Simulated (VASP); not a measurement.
Wanted: the native input for a VASP 6.6.1 run.

| Property | Result |
| --- | --- |
| Task | relaxation of cell and atoms |
| Functional | PBE |
| Potentials or basis | VASP PAW PBE potentials, release 64 (Si, As) |
| Cutoff | 500 eV |
| k mesh | 6 × 6 × 6 |
| Occupations | gaussian, width 0.1 eV |
| Spin | no spin polarisation |
| Dipole correction | no |
| Further INCAR settings | ALGO = Normal; EDIFF = 1e-07; IBRION = 2; EDIFFG = -0.04; NSW = 90; ISIF = 3 |

The structure of Si2As lies in POSCAR:

```
Si2As
1.0
    0.0000000000      3.2185497500      3.2185497500
    3.2185497500      0.0000000000      3.2185497500
    3.2185497500      3.2185497500      0.0000000000
Si As
2 1
Direct
    0.2500000000      0.2500000000      0.2500000000
    0.7500000000      0.7500000000      0.7500000000
    0.0000000000      0.0000000000      0.0000000000
```

The cell was generated, and may not be a known phase.

The input as run:

INCAR

```
PREC = Accurate
ENCUT = 500
EDIFF = 1E-7
ISMEAR = 0
SIGMA = 0.1
LREAL = F
LASPH = T
NELM = 120
ALGO = Normal
ISIF = 3
LWAVE = F
LCHARG = F
GGA = PE
IBRION = 2
NSW = 90
EDIFFG = -0.04
GGA_COMPAT = F
NELMIN = 4
```

KPOINTS

```
regular mesh
0
Gamma
  6 6 6
```

Potentials or basis: VASP PAW PBE potentials, release 64 (Si, As).

Launch:

```sh
$ cat potpaw_PBE.64/Si/POTCAR potpaw_PBE.64/As/POTCAR > POTCAR
$ mpirun -np 1 vasp_std > vasp.out
```

It gave:

```json
{
  "Relaxed volume": "19.32 Å³/atom",
  "Relaxed cell": "a = 4.344 Å, b = 4.344 Å, c = 4.344 Å, α = 60.00°, β = 60.00°, γ = 60.00°",
  "Space group after relaxing (to 0.1 Å)": "Fm-3m (No. 225)",
  "Energy gained by relaxing": "56.9 meV/atom",
  "Ionic steps": "3",
  "Pressure after relaxing": "0.3 GPa",
  "Band gap on the k mesh": "zero (an odd number of electrons rules out a gap without spin polarisation)"
}
```

Caveat: an odd number of electrons without spin polarisation forces a metal; a magnetic or distorted state may lie lower.

Wall time 34 s on 1 thread of Intel(R) Xeon(R) Processor (Emerald Rapids), with other jobs on the host, peak memory 0.21 GiB.
